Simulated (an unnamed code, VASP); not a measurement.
One calculation of PbSe, two programs

POSCAR

```
PbSe
1.0
    0.0000000000      3.5306927491      3.5306927491
    3.5306927491      0.0000000000      3.5306927491
    3.5306927491      3.5306927491      0.0000000000
Pb Se
1 1
Direct
    0.0000000000      0.0000000000      0.0000000000
    0.2500000000      0.2500000000      0.2500000000
```

INCAR.step1

```
SYSTEM = PbSe
PREC = Accurate ; ENCUT = 400
EDIFF = 1E-5 ; ISMEAR = 0
SIGMA = 0.01 ; LREAL = .False.
LASPH = .True. ; NELM = 120
ALGO = Normal ; ISIF = 2
LWAVE = .True. ; NBANDS = 17
GGA = PE ; GGA_COMPAT = .False.
```

INCAR.step2

```
SYSTEM = PbSe
PREC = Accurate ; ENCUT = 400
EDIFF = 1E-6 ; ISMEAR = 0
SIGMA = 0.01 ; LREAL = .False.
LASPH = .True. ; NELM = 120
ALGO = Normal ; ISIF = 2
LWAVE = .False. ; LCHARG = .True.
GGA = PE ; LHFCALC = .True.
HFSCREEN = 0.2079 ; PRECFOCK = Normal
LELF = .True. ; LVHAR = .True.
NBANDS = 17 ; ISTART = 1
GGA_COMPAT = .False.
```

File KPOINTS:

```
regular mesh
0
Gamma
  4 4 4
  0 0 0
```

Input for the unnamed code:

```yaml
crystal:
  lattice:
    - [0.0, 3.5306927491, 3.5306927491]
    - [3.5306927491, 0.0, 3.5306927491]
    - [3.5306927491, 3.5306927491, 0.0]
  atoms:
    - { symbol: Pb, position: [0.0, 0.0, 0.0] }
    - { symbol: Se, position: [0.25, 0.25, 0.25] }
kpoints:
  mp_grid: { grid: [4, 4, 4] }
  band_path:
    path:
      - [0.0, 0.0, 0.0]
      - [-0.5, -0.5, 0.0]
      - [-0.375, -0.375, 0.25]
      - [-0.375, 0.0, 0.375]
      - [0.0, 0.0, 0.5]
      - [-0.5, -0.25, 0.25]
    npoints: 1
hamiltonian:
  xc: hse06
scf:
  occupations: { method: fixed }
  n_extra_bands: 4
output:
  forces: true
  stress: true
  eigenvalues: true
```

Change from the starting cell: hydrostatic strain +3.1%.

Alike in both runs: task single point; functional HSE06; k mesh 4 × 4 × 4; no spin polarisation.

|  | VASP | unnamed code |
| --- | --- | --- |
| version | VASP 6.6.1 | unnamed code |
| potentials or method | VASP PAW PBE potentials, release 64 (Pb_d, Se) | plane waves, PAW |
| plane-wave cutoff (eV) | 400 | 420 |
| occupations | gaussian, width 0.01 eV | fixed |
| valence electrons in the cell | 20 | 30 |

```csv
,VASP,unnamed code,unnamed code less VASP
gap on the k mesh at the Fermi level (eV),1.29,1.28,-0.009
pressure (GPa),-2.5,-2.5,+0.06
```

VASP's potentials hold 20 valence electrons a cell and the unnamed code's 30, so a difference there can come from the potentials and not from the codes. The unnamed code's warnings: stress exchange threshold loose, stress scf threshold loose.

Spin-orbit coupling is off throughout.
